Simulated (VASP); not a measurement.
## PaS: single point with PBE+U

Crystal: PaS.

```xyz
2
Lattice="0.0000 2.8199 2.8199 2.8199 0.0000 2.8199 2.8199 2.8199 0.0000" Properties=species:S:1:pos:R:3 pbc="T T T"
Pa    2.8199    2.8199    2.8199
S     0.0000    0.0000    0.0000
```

```
Program             : VASP 6.6.1
Task                : single point
Functional          : PBE
Potentials or basis : VASP PAW PBE potentials, release 64 (Pa, S)
Cutoff              : 520 eV
k mesh              : 10 × 10 × 10
Occupations         : gaussian, width 0.05 eV
Spin                : no spin polarisation
Hubbard terms       : Pa f U = 3.0 eV
```

```json
{"Pressure": "-8.7 GPa", "Band gap on the k mesh": "zero (an odd number of electrons rules out a gap without spin polarisation)"}
```

Levels at points of the mesh, in eV from the Fermi level:
```tsv
k point	band 5	band 6	band 7	band 8	band 9	band 10	band 11	band 12	band 13	band 14
(0.00, 0.00, 0.00)	-15.16	-4.29	-4.29	-4.29	-0.87	-0.87	-0.87	0.02	0.23	0.23
(0.50, 0.00, 0.00)	-13.19	-7.31	-5.90	-5.90	-0.20	0.24	0.24	0.78	0.78	1.13
(0.50, 0.50, 0.00)	-14.86	-4.27	-4.15	-4.15	-3.17	0.49	0.58	0.76	0.76	1.13
```

Eigenvalues of the final occupation matrices:
| site | spin | trace | eigenvalues |
| --- | --- | --- | --- |
| site 1 f | 1 | 0.59 | 0.06 0.07 0.07 0.07 0.11 0.11 0.11 |
| site 1 f | 2 | 0.59 | 0.06 0.07 0.07 0.07 0.11 0.11 0.11 |

Wall time 23 s on 1 thread of Intel(R) Xeon(R) 6975P-C (Granite Rapids), on a shared host, peak memory 0.2 GiB.

Caveat: the cell stands under tension; spin-orbit coupling is left out, which moves the levels of the heavy elements; an odd number of electrons without spin polarisation forces a metal; a magnetic or distorted state may lie lower; U without spin polarisation on a metal has little footing.
